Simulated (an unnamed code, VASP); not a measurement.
**Two plane-wave programs on MoSe2**

POSCAR

```
MoSe2
1.0
    3.3189260844      0.0000000000      0.0000000000
   -1.6594630422      2.8742743024      0.0000000000
    0.0000000000      0.0000000000     30.9777226384
Mo Se
1 2
Direct
    0.3333333333      0.6666666667      0.2905313636
    0.6666666667      0.3333333333      0.3439031010
    0.6666666667      0.3333333333      0.2371596262
```

Contents of INCAR.step1:

```
PREC = Accurate ; ENCUT = 400
EDIFF = 1E-5 ; ISMEAR = 0
SIGMA = 0.01 ; LREAL = False
LASPH = True ; NELM = 120
ALGO = Normal ; ISIF = 2
LWAVE = True ; LCHARG = False
LDIPOL = True ; IDIPOL = 3
DIPOL = 0.5 0.5 0.291 ; GGA = PE
NBANDS = 20 ; GGA_COMPAT = False
NELMDL = -8
```

File INCAR.step2:

```
PREC = Accurate ; ENCUT = 400
EDIFF = 1E-6 ; ISMEAR = 0
SIGMA = 0.01 ; LREAL = False
LASPH = True ; NELM = 120
ALGO = Normal ; ISIF = 2
LWAVE = False ; LCHARG = False
LDIPOL = True ; IDIPOL = 3
DIPOL = 0.5 0.5 0.291 ; GGA = PE
LHFCALC = True ; AEXX = 0.25
PRECFOCK = Normal ; ISTART = 1
NBANDS = 20 ; GGA_COMPAT = False
```

KPOINTS

```
regular mesh
0
Gamma
  6 6 1
```

Input for the unnamed code:

```yaml
crystal:
  lattice:
    - [3.3189260844, 0.0, 0.0]
    - [-1.6594630422, 2.8742743024, 0.0]
    - [0.0, 0.0, 30.9777226384]
  atoms:
    - { symbol: Mo, position: [0.3333333333, 0.6666666667, 0.2905313636] }
    - { symbol: Se, position: [0.6666666667, 0.3333333333, 0.343903101] }
    - { symbol: Se, position: [0.6666666667, 0.3333333333, 0.2371596262] }
  periodic: [true, true, false]
kpoints:
  mp_grid: { grid: [6, 6, 1] }
  band_path:
    path: [[0.0, 0.0, 0.0], [0.5, 0.0, 0.0], [0.3333333333, 0.3333333333, 0.0]]
    npoints: 1
hamiltonian:
  xc: pbe0
scf:
  occupations: { method: fixed }
  n_extra_bands: 4
output:
  forces: true
  stress: true
  eigenvalues: true
```

Alike in both runs: task single point; functional PBE0; k mesh 6 × 6 × 1; no spin polarisation.

```csv
,VASP,unnamed code
version,VASP 6.6.1,unnamed code
potentials or method,"VASP PAW PBE potentials, release 64 (Mo_sv, Se)","plane waves, PAW"
plane-wave cutoff (eV),400,420
occupations,"gaussian, width 0.01 eV",fixed
valence electrons in the cell,26,46
```

```tsv
	VASP	unnamed code	unnamed code less VASP
gap on the k mesh at the Fermi level (eV)	2.55	2.52	-0.028
rms of the force components (eV/Å)	0.126	0.128	+0.0018
```

Atom by atom the forces differ by 0.002 eV/Å (rms over components). VASP's potentials hold 26 valence electrons a cell and the unnamed code's 46, so a difference there can come from the potentials and not from the codes. The unnamed code's warnings: stress exchange threshold loose, stress scf threshold loose.

Run times:

- unnamed code: 44 s of wall time on 1 NVIDIA H100 GPU, with 2 threads of an AMD EPYC 7R13 (Zen 3).

Each run was timed once on a host shared with other jobs, which can slow it. A time includes anything else that the run computed. The unnamed code was a development build. These times show the scale of the cost.
